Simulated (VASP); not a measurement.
# AlP in VASP: single point with PBE+D3(BJ)

Aim: the single point of AlP with PBE+D3(BJ).

All numbers are computed with VASP 6.6.1; they aren't measurements. Logs are shortened: lines on timing, memory, paths and dates and some standing lists are left out, and cuts for length are marked.

**1. The cell of the first run**

The cell holds a slab with vacuum, 4 atoms: a = 3.926 Å, b = 3.926 Å, c = 17.518 Å, α = 90.00°, β = 90.00°, γ = 120.00°.

**2. Single point, PBE+D3(BJ) (layers slid over each other)**

File INCAR:

```
SYSTEM = AlP
ALGO = Normal ; DIPOL = 0.5 0.5 0.367
EDIFF = 1E-6 ; ENCUT = 400
GGA = PE ; GGA_COMPAT = .False.
IDIPOL = 3 ; ISIF = 2
ISMEAR = 0 ; IVDW = 12
LASPH = .True. ; LCHARG = .False.
LDIPOL = .True. ; LREAL = .False.
LWAVE = .False. ; NBANDS = 16
NELM = 120 ; NELMDL = -8
PREC = Accurate ; SIGMA = 0.05
```

File KPOINTS:

```
k-points
0
Gamma
  9 9 1
  0 0 0
```

File POSCAR:

```
AlP
1.0
    3.9263056458      0.0000000000      0.0000000000
   -1.9631528229      3.4002804323      0.0000000000
    0.0000000000      0.0000000000     17.5175017991
Al P
2 2
Direct
    0.3333333333      0.6666666667      0.2573854966
    0.3333333333      1.1666666667      0.4776652456
    0.6666666667      0.3333333333      0.2568859448
    0.0000000000      1.5000000000      0.4771656938
```

Potentials or basis: VASP PAW PBE potentials, release 64 (Al, P).

Run with:

```console
$ cat potpaw_PBE.64/Al/POTCAR potpaw_PBE.64/P/POTCAR > POTCAR
$ mpirun -np 1 vasp_std > vasp.out
```

OUTCAR:

```text
SYSTEM = AlP
   EDIFF = 1E-6
   ENCUT = 400
   GGA = PE
   ISIF = 2
   ISMEAR = 0
   IVDW = 12
   LASPH = .True.
   LREAL = .False.
   NELM = 120
   NELMDL = -8
   PREC = Accurate
 IVDW          = 12

 ion  position               nearest neighbor table
   1  0.333  0.667  0.257-   3 2.27   3 2.27   3 2.27
   2  0.333  0.167  0.478-   4 2.27   4 2.27   4 2.27
   3  0.667  0.333  0.257-   1 2.27   1 2.27   1 2.27
   4  0.000  0.500  0.477-   2 2.27   2 2.27   2 2.27

  LATTYP: Found a hexagonal cell.
 ALAT       =     3.9263056458
 C/A-ratio  =     4.4615736469

  Lattice vectors:

 A1 = (   3.9263056458,   0.0000000000,   0.0000000000)
 A2 = (  -1.9631528229,   3.4002804323,   0.0000000000)
 A3 = (   0.0000000000,   0.0000000000,  17.5175017991)

Analysis of symmetry for initial positions (statically):
=====================================================================
 Subroutine PRICEL returns:
 Original cell was already a primitive cell.

 Routine SETGRP: Setting up the symmetry group for a
 hexagonal supercell.

 Subroutine GETGRP returns: Found  2 space group operations
 (whereof  2 operations were pure point group operations)
 out of a pool of 24 trial point group operations.

The static configuration has the point symmetry C_1h.

Analysis of symmetry for dynamics (positions and initial velocities):
=====================================================================
 Subroutine PRICEL returns:
 Original cell was already a primitive cell.

 Routine SETGRP: Setting up the symmetry group for a
 hexagonal supercell.

 Subroutine GETGRP returns: Found  2 space group operations
 (whereof  2 operations were pure point group operations)
 out of a pool of 24 trial point group operations.

The dynamic configuration has the point symmetry C_1h.

 Subroutine INISYM returns: Found  2 space group operations
 (whereof  2 operations are pure point group operations),
 and found     1 'primitive' translations

----------------------------------------------------------------------------------------

                                     Primitive cell

  volume of cell :     233.8681

  direct lattice vectors                    reciprocal lattice vectors
     3.926305646  0.000000000  0.000000000     0.254692347  0.147046695  0.000000000
    -1.963152823  3.400280432  0.000000000     0.000000000  0.294093390  0.000000000
     0.000000000  0.000000000 17.517501799     0.000000000  0.000000000  0.057085766

  length of vectors
     3.926305646  3.926305646 17.517501799     0.294093390  0.294093390  0.057085766

  position of ions in fractional coordinates (direct lattice)
     0.333333333  0.666666667  0.257385497
     0.333333333  0.166666667  0.477665246
     0.666666667  0.333333333  0.256885945
     0.000000000  0.500000000  0.477165694

  ion indices of the primitive-cell ions
   primitive index   ion index
                 1           1
                 2           2
                 3           3
                 4           4

----------------------------------------------------------------------------------------

 KPOINTS: k-points

Automatic generation of k-mesh.
 Grid dimensions read from file:
 generate k-points for:    9    9    1

 Generating k-lattice:

  Cartesian coordinates                     Fractional coordinates (reciprocal lattice)
     0.028299150  0.016338522  0.000000000     0.111111111  0.000000000  0.000000000
     0.000000000  0.032677043  0.000000000     0.000000000  0.111111111  0.000000000
     0.000000000  0.000000000  0.057085766     0.000000000  0.000000000  1.000000000

  Length of vectors
     0.032677043  0.032677043  0.057085766

  Shift w.r.t. Gamma in fractional coordinates (k-lattice)
     0.000000000  0.000000000  0.000000000

 Subroutine IBZKPT returns following result:
 ===========================================

 Found     25 irreducible k-points:

 Following reciprocal coordinates:
            Coordinates               Weight
  0.000000  0.000000  0.000000      1.000000
  0.111111 -0.000000  0.000000      2.000000
  0.000000  0.111111  0.000000      4.000000
  0.222222 -0.000000  0.000000      2.000000
  0.000000  0.222222  0.000000      4.000000
  0.333333 -0.000000  0.000000      2.000000
[... 16 lines left out ...]
 -0.222222 -0.444444  0.000000      4.000000
  0.444444  0.333333  0.000000      4.000000
   k-points           NKPTS =     25   k-points in BZ     NKDIM =     25   number of bands    NBANDS=     16
   number of dos      NEDOS =    301   number of ions     NIONS =      4
   total plane-waves  NPLWV =  94080
   dimension x,y,z NGX =    28 NGY =   28 NGZ =  120
   dimension x,y,z NGXF=    56 NGYF=   56 NGZF=  240
   ions per type =               2   2
   NGX,Y,Z   is equivalent  to a cutoff of  11.86, 11.86, 11.39 a.u.
   NGXF,Y,Z  is equivalent  to a cutoff of  23.71, 23.71, 22.78 a.u.
 SYSTEM =  AlP
   PREC   = accura    normal or accurate (medium, high low for compatibility)
   ISTART =      0    job   : 0-new  1-cont  2-samecut
   ICHARG =      2    charge: 1-file 2-atom 10-const
   ISPIN  =      1    spin polarized calculation?
   LNONCOLLINEAR =      F non collinear calculations
   LSORBIT =      F    spin-orbit coupling
   LASPH  =      T    aspherical Exc in radial PAW
   ENCUT  =  400.0 eV  29.40 Ry    5.42 a.u.   6.40  6.40 28.57*2*pi/ulx,y,z
   NELM   =    120;   NELMIN=  2; NELMDL= -8     # of ELM steps
   EDIFF  = 0.1E-05   stopping-criterion for ELM
   LREAL  =      F    real-space projection
   EDIFFG = 0.1E-04   stopping-criterion for IOM
   NSW    =      0    number of steps for IOM
   IBRION =     -1    ionic relax: 0-MD 1-quasi-New 2-CG
   NFREE  =      0    steps in history (QN), initial steepest desc. (CG)
   ISIF   =      2    stress and relaxation
   ISYM   =      2    0-nonsym 1-usesym 2-fastsym
   POTIM  = 0.5000    time-step for ionic-motion
   TEBEG  =    0.0;   TEEND  =   0.0 temperature during run
   PSTRESS=    0.0 pullay stress
   NELECT =      16.0000    total number of electrons
   NUPDOWN=      -1.0000    fix difference up-down
   EMIN   =  10.00;   EMAX   =-10.00  energy-range for DOS
   EFERMI =   0.00;   METHOD = LEGACY
   ISMEAR =     0;   SIGMA  =   0.05  broadening in eV -4-tet -1-fermi 0-gaus
   EFERMI_NEDOS =   21; number of points for ismear=-14 and -15
   IALGO  =     38    algorithm
   IMIX   =      4    mixing-type and parameters
     AMIX     =   0.40;   BMIX     =  1.00
     AMIX_MAG =   1.60;   BMIX_MAG =  1.00
  volume/ion in A,a.u.               =      58.47       394.55
  Fermi-wavevector in a.u.,A,eV,Ry     =   0.669563  1.265290  6.099682  0.448314
  Thomas-Fermi vector in A             =   1.744815
   LORBIT       =      0    0 simple, 1 ext, 2 COOP (PROOUT), +10 PAW based schemes
   GGA     = PE    functional components
   LHFCALC =     F    Hartree Fock is set to
   AEXX    =    0.0000 exact exchange contribution
   IVDW    =    12    specifies the selected vdW correction
   LEPSILON=     F    determine dielectric tensor
   LRPA    =     F    only Hartree local field effects (RPA)
 non-spin polarized calculation
 Gauss-broadening in eV      SIGMA  =   0.05
  energy-cutoff  :      400.00
  volume of cell :      233.87
 maximum number of plane-waves:      4281
 NGX is ok and might be reduce to    28
   NGX = 13   NGY = 13   NGZ = 57

 number of electron      16.0000002 magnetization

 dipolmoment           0.000000      0.000000     -0.003595 electrons x Angstroem

 Free energy of the ion-electron system (eV)
  ---------------------------------------------------
  ext. energy  EPLUGINS =         0.00000000
  ---------------------------------------------------
  free energy    TOTEN  =       -18.66126613 eV

  energy without entropy =      -18.66126613  energy(sigma->0) =      -18.66126613

 E-fermi :  -1.4028     XC(G=0):  -4.1464

 val. band max:       -1.6179549139   @ k =  -0.2222  -0.4444   0.0000
 cond. band min:       0.2101348985   @ k =  -0.1111  -0.4444   0.0000
 fundamental gap:      1.8280898124
 Fermi energy:        -1.4027998844

 k-point     1 :       0.0000    0.0000    0.0000
  band No.  band energies     occupation
      1     -12.6126      2.00000
      2     -12.4043      2.00000
      3      -4.4602      2.00000
      4      -3.1232      2.00000
      5      -2.8402      2.00000
      6      -2.8383      2.00000
[... 8 lines left out ...]
     15       2.7081      0.00000
     16       3.0496      0.00000

 k-point     2 :       0.1111   -0.0000    0.0000
  band No.  band energies     occupation
      1     -12.4998      2.00000
      2     -12.2954      2.00000
      3      -4.3421      2.00000
      4      -3.6740      2.00000
      5      -3.5241      2.00000
      6      -3.0171      2.00000
[... 8 lines left out ...]
     15       3.1441      0.00000
     16       3.1521      0.00000

 k-point     3 :       0.0000    0.1111    0.0000
  band No.  band energies     occupation
      1     -12.5005      2.00000
      2     -12.2948      2.00000
      3      -4.3401      2.00000
      4      -3.6523      2.00000
      5      -3.5410      2.00000
      6      -3.0212      2.00000
[... 8 lines left out ...]
     15       3.1203      0.00000
     16       3.1836      0.00000

 k-point     4 :       0.2222   -0.0000    0.0000
  band No.  band energies     occupation
      1     -12.1786      2.00000
      2     -11.9878      2.00000
      3      -5.0737      2.00000
      4      -4.8960      2.00000
      5      -3.9269      2.00000
      6      -3.3730      2.00000
[... 8 lines left out ...]
     15       4.0152      0.00000
     16       4.2043      0.00000

 k-point     5 :       0.0000    0.2222    0.0000
  band No.  band energies     occupation
      1     -12.1819      2.00000
      2     -11.9848      2.00000
      3      -5.0556      2.00000
      4      -4.8962      2.00000
      5      -3.9518      2.00000
      6      -3.3339      2.00000
[... 8 lines left out ...]
     15       3.9637      0.00000
     16       4.1862      0.00000

 k-point     6 :       0.3333   -0.0000    0.0000
  band No.  band energies     occupation
      1     -11.7169      2.00000
      2     -11.5588      2.00000
      3      -6.3413      2.00000
      4      -6.1599      2.00000
      5      -3.6974      2.00000
      6      -3.5643      2.00000
[... 8 lines left out ...]
     15       5.0200      0.00000
     16       5.6159      0.00000
[... 267 lines left out ...]
 k-point    21 :      -0.2222    0.4444    0.0000
  band No.  band energies     occupation
      1     -11.4960      2.00000
      2     -11.3240      2.00000
      3      -6.4481      2.00000
      4      -6.4221      2.00000
      5      -4.5822      2.00000
      6      -4.5553      2.00000
[... 8 lines left out ...]
     15       4.3713      0.00000
     16       4.6874      0.00000

 k-point    22 :       0.3333    0.2222    0.0000
  band No.  band energies     occupation
      1     -11.1420      2.00000
      2     -11.0422      2.00000
      3      -7.0165      2.00000
      4      -6.8526      2.00000
      5      -5.1029      2.00000
      6      -4.9129      2.00000
[... 8 lines left out ...]
     15       4.7485      0.00000
     16       4.9649      0.00000

 k-point    23 :      -0.2222   -0.4444    0.0000
  band No.  band energies     occupation
      1     -11.1638      2.00000
      2     -11.0206      2.00000
      3      -6.9886      2.00000
      4      -6.8769      2.00000
      5      -5.0573      2.00000
      6      -4.9605      2.00000
[... 8 lines left out ...]
     15       4.5085      0.00000
     16       5.1364      0.00000

 k-point    24 :       0.4444    0.3333    0.0000
  band No.  band energies     occupation
      1     -11.1569      2.00000
      2     -11.0273      2.00000
      3      -7.0169      2.00000
      4      -6.8481      2.00000
      5      -5.0868      2.00000
      6      -4.9329      2.00000
[... 8 lines left out ...]
     15       4.6994      0.00000
     16       5.1218      0.00000

 [... further k-points ...]

------------------------ aborting loop because EDIFF is reached ----------------------------------------

 vacuum level on the upper side and lower side of the slab       (xc-potential included)        -0.142        -0.096

 Edisp (eV)   -0.70521

 E8    (eV) :    -0.3012

  FORCE on cell =-STRESS in cart. coord.  units (eV):
  Direction    XX          YY          ZZ          XY          YZ          ZX
  --------------------------------------------------------------------------------------
  -------------------------------------------------------------------------------------
  Total      -0.01065    -0.23731    -0.28860     0.19629     0.32657     0.56564
  in kB      -0.07299    -1.62577    -1.97711     1.34474     2.23729     3.87510
  external pressure =       -1.23 kB  Pullay stress =        0.00 kB

 VOLUME and BASIS-vectors are now :
 -----------------------------------------------------------------------------
  energy-cutoff  :      400.00
  volume of cell :      233.87
      direct lattice vectors                 reciprocal lattice vectors
     3.926305646  0.000000000  0.000000000     0.254692347  0.147046695  0.000000000
    -1.963152823  3.400280432  0.000000000     0.000000000  0.294093390  0.000000000
     0.000000000  0.000000000 17.517501799     0.000000000  0.000000000  0.057085766

 POSITION                                       TOTAL-FORCE (eV/Angst)
 -----------------------------------------------------------------------------------
     -0.00000      2.26685      4.50875         0.012795      0.007387      0.116514
      0.98158      0.56671      8.36750        -0.013540     -0.007818     -0.116336
      1.96315      1.13343      4.50000        -0.159422     -0.092042     -0.046884
     -0.98158      1.70014      8.35875         0.160167      0.092472      0.046707
 -----------------------------------------------------------------------------------
    total drift:                               -0.000001     -0.000000     -0.000119

  FREE ENERGIE OF THE ION-ELECTRON SYSTEM (eV)
  ---------------------------------------------------
  free  energy   TOTEN  =       -19.3664776914 eV

  energy  without entropy=      -19.3664776914  energy(sigma->0) =      -19.36647769

 vacuum level on the upper side and lower side of the slab         3.385         3.434
```

It took 1.9 min on 1 thread of Intel Xeon 8481C, shared host; peak memory 0.31 GiB.

Results:

| Item | Value |
| --- | --- |
| Free energy | -19.3665 eV |
| Largest force | 0.191 eV/Å |
| Band gap on the k mesh | 1.83 eV (least direct gap 1.88 eV) |
| Dispersion energy per atom | -0.176 eV |

Forces in eV/Å, atoms in the order of the input:
```
Al   0.013  0.007  0.117
Al  -0.014 -0.008 -0.116
P   -0.159 -0.092 -0.047
P    0.160  0.092  0.047
```

Caveat: the cell differs from its parent crystal (layers slid over each other).
